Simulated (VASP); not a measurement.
# TiSn2Te4 (P-3m1) in VASP: single point with PBE

Aim: the single point of TiSn2Te4 with PBE.

All numbers are computed with VASP 6.6.1; they aren't measurements. Logs are shortened: lines on timing, memory, paths and dates and some standing lists are left out, and cuts for length are marked.

**1. The cell of the first run**

Symmetry: P-3m1, No. 164, trigonal system. Conventional cell: a = 4.021 Å, b = 4.021 Å, c = 18.195 Å, α = 90.00°, β = 90.00°, γ = 120.00°. Within 3.7 Å of Ti (site symmetry -3m) lie 6 Te at 2.83 Å. Within 4.1 Å of Sn (site symmetry 3m) lie 4 Te at 2.91 to 3.92 Å and 6 Sn at 4.02 Å. Te (site symmetry 3m) has 3 Ti at 2.83 Å within 3.7 Å. Te (site symmetry 3m) has 3 Sn at 2.91 Å within 3.8 Å.

The cell was generated, and may not be a known phase.

**2. Single point, PBE**

INCAR

```
SYSTEM = TiSn2Te4
PREC     = Accurate       ! precision mode
ENCUT    = 500            ! plane-wave cutoff, eV
EDIFF    = 1E-6           ! SCF threshold, eV
ISMEAR   = 0              ! smearing method
SIGMA    = 0.1            ! smearing width, eV
LREAL    = .False.        ! projectors in reciprocal space
LASPH    = .True.         ! aspherical terms in the spheres
NELM     = 120            ! most SCF steps
ALGO     = Normal         ! electronic algorithm
ISIF     = 2              ! what is computed and relaxed
LWAVE    = .False.        ! write WAVECAR
LCHARG   = .True.         ! write CHGCAR
GGA      = PE             ! functional
LELF     = .True.         ! ELF
LVHAR    = .True.       
NBANDS   = 41             ! bands
GGA_COMPAT= .False.
```

KPOINTS

```
Automatic mesh
0
Gamma
  6 6 1
  0 0 0
```

POSCAR

```
TiSn2Te4
1.0
    4.0209534878      0.0000000000      0.0000000000
   -2.0104767439      3.4822478678      0.0000000000
    0.0000000000      0.0000000000     18.1954218001
Ti Sn Te
1 2 4
Direct
    0.0000000000      0.0000000000      0.5000000000
    0.6666666667      0.3333333333      0.1956450213
    0.3333333333      0.6666666667      0.8043549787
    0.3333333333      0.6666666667      0.5888100577
    0.6666666667      0.3333333333      0.4111899423
    0.3333333333      0.6666666667      0.0995809441
    0.6666666667      0.3333333333      0.9004190559
```

Potentials or basis: VASP PAW PBE potentials, release 64 (Ti_sv, Sn_d, Te).

Command:

```sh
$ cat potpaw_PBE.64/Ti_sv/POTCAR potpaw_PBE.64/Sn_d/POTCAR potpaw_PBE.64/Te/POTCAR > POTCAR
$ mpirun -np 1 vasp_std > vasp.out
```

OUTCAR:

```text
SYSTEM = TiSn2Te4
   PREC = Accurate
   ENCUT = 500
   EDIFF = 1E-6
   ISMEAR = 0
   LREAL = .False.
   LASPH = .True.
   NELM = 120
   ISIF = 2
   GGA = PE

 ion  position               nearest neighbor table
   1  0.000  0.000  0.500-   4 2.83   5 2.83   4 2.83   5 2.83   5 2.83   4 2.83
   2  0.667  0.333  0.196-   6 2.91   6 2.91   6 2.91
   3  0.333  0.667  0.804-   7 2.91   7 2.91   7 2.91
   4  0.333  0.667  0.589-   1 2.83   1 2.83   1 2.83
   5  0.667  0.333  0.411-   1 2.83   1 2.83   1 2.83
   6  0.333  0.667  0.100-   2 2.91   2 2.91   2 2.91
   7  0.667  0.333  0.900-   3 2.91   3 2.91   3 2.91

  LATTYP: Found a hexagonal cell.
 ALAT       =     4.0209534878
 C/A-ratio  =     4.5251510258

  Lattice vectors:

 A1 = (   4.0209534878,   0.0000000000,   0.0000000000)
 A2 = (  -2.0104767439,   3.4822478678,   0.0000000000)
 A3 = (   0.0000000000,   0.0000000000,  18.1954218001)

Analysis of symmetry for initial positions (statically):
=====================================================================
 Subroutine PRICEL returns:
 Original cell was already a primitive cell.

 Routine SETGRP: Setting up the symmetry group for a
 hexagonal supercell.

 Subroutine GETGRP returns: Found 12 space group operations
 (whereof 12 operations were pure point group operations)
 out of a pool of 24 trial point group operations.

The static configuration has the point symmetry D_3d.

Analysis of symmetry for dynamics (positions and initial velocities):
=====================================================================
 Subroutine PRICEL returns:
 Original cell was already a primitive cell.

 Routine SETGRP: Setting up the symmetry group for a
 hexagonal supercell.

 Subroutine GETGRP returns: Found 12 space group operations
 (whereof 12 operations were pure point group operations)
 out of a pool of 24 trial point group operations.

The dynamic configuration has the point symmetry D_3d.

 Subroutine INISYM returns: Found 12 space group operations
 (whereof 12 operations are pure point group operations),
 and found     1 'primitive' translations

----------------------------------------------------------------------------------------

                                     Primitive cell

  volume of cell :     254.7715

  direct lattice vectors                    reciprocal lattice vectors
     4.020953488  0.000000000  0.000000000     0.248697231  0.143585413  0.000000000
    -2.010476744  3.482247868  0.000000000     0.000000000  0.287170827  0.000000000
     0.000000000  0.000000000 18.195421800     0.000000000  0.000000000  0.054958880

  length of vectors
     4.020953488  4.020953488 18.195421800     0.287170827  0.287170827  0.054958880

  position of ions in fractional coordinates (direct lattice)
     0.000000000  0.000000000  0.500000000
     0.666666667  0.333333333  0.195645021
     0.333333333  0.666666667  0.804354979
     0.333333333  0.666666667  0.588810058
     0.666666667  0.333333333  0.411189942
     0.333333333  0.666666667  0.099580944
     0.666666667  0.333333333  0.900419056

  ion indices of the primitive-cell ions
   primitive index   ion index
                 1           1
                 2           2
                 3           3
                 4           4
                 5           5
                 6           6
                 7           7

----------------------------------------------------------------------------------------

 KPOINTS: Automatic mesh

Automatic generation of k-mesh.
 Grid dimensions read from file:
 generate k-points for:    6    6    1

 Generating k-lattice:

  Cartesian coordinates                     Fractional coordinates (reciprocal lattice)
     0.041449539  0.023930902  0.000000000     0.166666667  0.000000000  0.000000000
     0.000000000  0.047861804  0.000000000     0.000000000  0.166666667  0.000000000
     0.000000000  0.000000000  0.054958880     0.000000000  0.000000000  1.000000000

  Length of vectors
     0.047861804  0.047861804  0.054958880

  Shift w.r.t. Gamma in fractional coordinates (k-lattice)
     0.000000000  0.000000000  0.000000000

 Subroutine IBZKPT returns following result:
 ===========================================

 Found      7 irreducible k-points:

 Following reciprocal coordinates:
            Coordinates               Weight
  0.000000  0.000000  0.000000      1.000000
  0.166667 -0.000000  0.000000      6.000000
  0.333333  0.000000  0.000000      6.000000
  0.500000 -0.000000  0.000000      3.000000
  0.166667  0.166667  0.000000      6.000000
  0.333333  0.166667  0.000000     12.000000
  0.333333  0.333333  0.000000      2.000000
   k-points           NKPTS =      7   k-points in BZ     NKDIM =      7   number of bands    NBANDS=     41
   number of dos      NEDOS =    301   number of ions     NIONS =      7
   total plane-waves  NPLWV = 126000
   dimension x,y,z NGX =    30 NGY =   30 NGZ =  140
   dimension x,y,z NGXF=    60 NGYF=   60 NGZF=  280
   ions per type =               1   2   4
   NGX,Y,Z   is equivalent  to a cutoff of  12.40, 12.40, 12.79 a.u.
   NGXF,Y,Z  is equivalent  to a cutoff of  24.81, 24.81, 25.58 a.u.
 SYSTEM =  TiSn2Te4
   PREC   = accura    normal or accurate (medium, high low for compatibility)
   ISTART =      0    job   : 0-new  1-cont  2-samecut
   ICHARG =      2    charge: 1-file 2-atom 10-const
   ISPIN  =      1    spin polarized calculation?
   LNONCOLLINEAR =      F non collinear calculations
   LSORBIT =      F    spin-orbit coupling
   LASPH  =      T    aspherical Exc in radial PAW
   ENCUT  =  500.0 eV  36.75 Ry    6.06 a.u.   7.33  7.33 33.17*2*pi/ulx,y,z
   NELM   =    120;   NELMIN=  2; NELMDL= -5     # of ELM steps
   EDIFF  = 0.1E-05   stopping-criterion for ELM
   LREAL  =      F    real-space projection
   EDIFFG = 0.1E-04   stopping-criterion for IOM
   NSW    =      0    number of steps for IOM
   IBRION =     -1    ionic relax: 0-MD 1-quasi-New 2-CG
   NFREE  =      0    steps in history (QN), initial steepest desc. (CG)
   ISIF   =      2    stress and relaxation
   ISYM   =      2    0-nonsym 1-usesym 2-fastsym
   POTIM  = 0.5000    time-step for ionic-motion
   TEBEG  =    0.0;   TEEND  =   0.0 temperature during run
   PSTRESS=    0.0 pullay stress
   NELECT =      64.0000    total number of electrons
   NUPDOWN=      -1.0000    fix difference up-down
   EMIN   =  10.00;   EMAX   =-10.00  energy-range for DOS
   EFERMI =   0.00;   METHOD = LEGACY
   ISMEAR =     0;   SIGMA  =   0.10  broadening in eV -4-tet -1-fermi 0-gaus
   EFERMI_NEDOS =   21; number of points for ismear=-14 and -15
   IALGO  =     38    algorithm
   IMIX   =      4    mixing-type and parameters
     AMIX     =   0.40;   BMIX     =  1.00
     AMIX_MAG =   1.60;   BMIX_MAG =  1.00
  volume/ion in A,a.u.               =      36.40       245.61
  Fermi-wavevector in a.u.,A,eV,Ry     =   1.032962  1.952016 14.517572  1.067011
  Thomas-Fermi vector in A             =   2.167186
   LORBIT       =      0    0 simple, 1 ext, 2 COOP (PROOUT), +10 PAW based schemes
   GGA     = PE    functional components
   LHFCALC =     F    Hartree Fock is set to
   AEXX    =    0.0000 exact exchange contribution
   IVDW    =     0    specifies the selected vdW correction
   LEPSILON=     F    determine dielectric tensor
   LRPA    =     F    only Hartree local field effects (RPA)
 non-spin polarized calculation
 Gauss-broadening in eV      SIGMA  =   0.10
  energy-cutoff  :      500.00
  volume of cell :      254.77
 maximum number of plane-waves:      6505
 NGX is ok and might be reduce to    30
   NGX = 15   NGY = 15   NGZ = 67

 number of electron      63.9999981 magnetization

 Free energy of the ion-electron system (eV)
  ---------------------------------------------------
  ext. energy  EPLUGINS =         0.00000000
  ---------------------------------------------------
  free energy    TOTEN  =       -30.56394615 eV

  energy without entropy =      -30.54023389  energy(sigma->0) =      -30.55209002

 E-fermi :   4.5671     XC(G=0):  -8.4605

 val. band max:        4.5527382266   @ k =   0.1667  -0.0000   0.0000
 cond. band min:       4.5774649595   @ k =   0.0000   0.0000   0.0000
 fundamental gap:      0.0247267329
 Fermi energy:         4.5671172659

 k-point     1 :       0.0000    0.0000    0.0000
  band No.  band energies     occupation
      1     -53.2946      2.00000
      2     -29.5408      2.00000
      3     -29.5408      2.00000
      4     -29.4843      2.00000
      5     -16.9058      2.00000
      6     -16.9058      2.00000
[... 33 lines left out ...]
     40       7.8107      0.00000
     41       7.8113      0.00000

 k-point     2 :       0.1667   -0.0000    0.0000
  band No.  band energies     occupation
      1     -53.2943      2.00000
      2     -29.5459      2.00000
      3     -29.5420      2.00000
      4     -29.4831      2.00000
      5     -16.9078      2.00000
      6     -16.9078      2.00000
[... 33 lines left out ...]
     40       7.9022      0.00000
     41       8.0998      0.00000

 k-point     3 :       0.3333    0.0000    0.0000
  band No.  band energies     occupation
      1     -53.2937      2.00000
      2     -29.5561      2.00000
      3     -29.5443      2.00000
      4     -29.4809      2.00000
      5     -16.9128      2.00000
      6     -16.9128      2.00000
[... 33 lines left out ...]
     40       7.4189      0.00000
     41       7.7472      0.00000

 k-point     4 :       0.5000   -0.0000    0.0000
  band No.  band energies     occupation
      1     -53.2934      2.00000
      2     -29.5611      2.00000
      3     -29.5454      2.00000
      4     -29.4797      2.00000
      5     -16.9157      2.00000
      6     -16.9157      2.00000
[... 33 lines left out ...]
     40       7.1261      0.00000
     41       7.2343      0.00000

 k-point     5 :       0.1667    0.1667    0.0000
  band No.  band energies     occupation
      1     -53.2939      2.00000
      2     -29.5526      2.00000
      3     -29.5447      2.00000
      4     -29.4814      2.00000
      5     -16.9091      2.00000
      6     -16.9091      2.00000
[... 33 lines left out ...]
     40       7.1699      0.00000
     41       7.6025      0.00000

 k-point     6 :       0.3333    0.1667    0.0000
  band No.  band energies     occupation
      1     -53.2934      2.00000
      2     -29.5585      2.00000
      3     -29.5481      2.00000
      4     -29.4797      2.00000
      5     -16.9102      2.00000
      6     -16.9102      2.00000
[... 33 lines left out ...]
     40       7.1242      0.00000
     41       7.4768      0.00000

 k-point     7 :       0.3333    0.3333    0.0000
  band No.  band energies     occupation
      1     -53.2933      2.00000
      2     -29.5548      2.00000
      3     -29.5548      2.00000
      4     -29.4792      2.00000
      5     -16.9041      2.00000
      6     -16.9041      2.00000
[... 33 lines left out ...]
     40       7.3881      0.00000
     41       7.3881      0.00000

------------------------ aborting loop because EDIFF is reached ----------------------------------------

  FORCE on cell =-STRESS in cart. coord.  units (eV):
  Direction    XX          YY          ZZ          XY          YZ          ZX
  --------------------------------------------------------------------------------------
  -------------------------------------------------------------------------------------
  Total        0.4464160      0.4464160      0.4546134      0.0000000      0.0000000     -0.0000000
  in kB        2.8073691      2.8073691      2.8589194      0.0000000      0.0000000     -0.0000000
  external PRESSURE =       2.8245525 kB  Pullay stress =       0.0000000 kB

 VOLUME and BASIS-vectors are now :
 -----------------------------------------------------------------------------
  energy-cutoff  :      500.00
  volume of cell :      254.77
      direct lattice vectors                 reciprocal lattice vectors
     4.020953488  0.000000000  0.000000000     0.248697231  0.143585413  0.000000000
    -2.010476744  3.482247868  0.000000000     0.000000000  0.287170827  0.000000000
     0.000000000  0.000000000 18.195421800     0.000000000  0.000000000  0.054958880

 POSITION                                       TOTAL-FORCE (eV/Angst)
 -----------------------------------------------------------------------------------
      0.00000      0.00000      9.09771        -0.000000     -0.000000      0.000000
      2.01048      1.16075      3.55984        -0.000000      0.000000      0.067202
     -0.00000      2.32150     14.63558         0.000000     -0.000000     -0.067202
     -0.00000      2.32150     10.71365        -0.000000      0.000000     -0.001666
      2.01048      1.16075      7.48177         0.000000     -0.000000      0.001666
     -0.00000      2.32150      1.81192         0.000000     -0.000000     -0.080221
      2.01048      1.16075     16.38350        -0.000000      0.000000      0.080221
 -----------------------------------------------------------------------------------
    total drift:                               -0.000000      0.000000      0.000000

  FREE ENERGIE OF THE ION-ELECTRON SYSTEM (eV)
  ---------------------------------------------------
  free  energy   TOTEN  =       -30.5639461515 eV

  energy  without entropy=      -30.5402338893  energy(sigma->0) =      -30.55209002
```

Wall time 2.4 min (1 thread of Intel Xeon (Emerald Rapids), shared host); peak memory 0.38 GiB.

What came out:

| Property | Result |
| --- | --- |
| Free energy | -30.5639 eV |
| Pressure | 0.3 GPa |
| Largest force | 0.080 eV/Å |
| Band gap on the k mesh | zero (bands 32 and 33 overlap by 0.19 eV) |

Forces in eV/Å, atoms in the order of the input:
```
Ti   0.000  0.000  0.000
Sn   0.000  0.000  0.067
Sn   0.000  0.000 -0.067
Te   0.000  0.000 -0.002
Te   0.000  0.000  0.002
Te   0.000  0.000 -0.080
Te   0.000  0.000  0.080
```

Levels at points of the mesh, in eV from the Fermi level:
```csv
k point,band 28,band 29,band 30,band 31,band 32,band 33,band 34,band 35,band 36,band 37
"(0.00, 0.00, 0.00)",-0.47,-0.47,0.01,0.13,0.13,0.26,0.26,0.55,1.89,2.23
"(0.50, 0.00, 0.00)",-1.97,-1.89,-1.82,-1.37,-1.34,-0.07,0.66,0.85,0.97,1.44
```

Caveat: spin-orbit coupling is left out, which moves the levels of the heavy elements.

The gap in the log of VASP goes by the Fermi energy; the results here count the filled bands.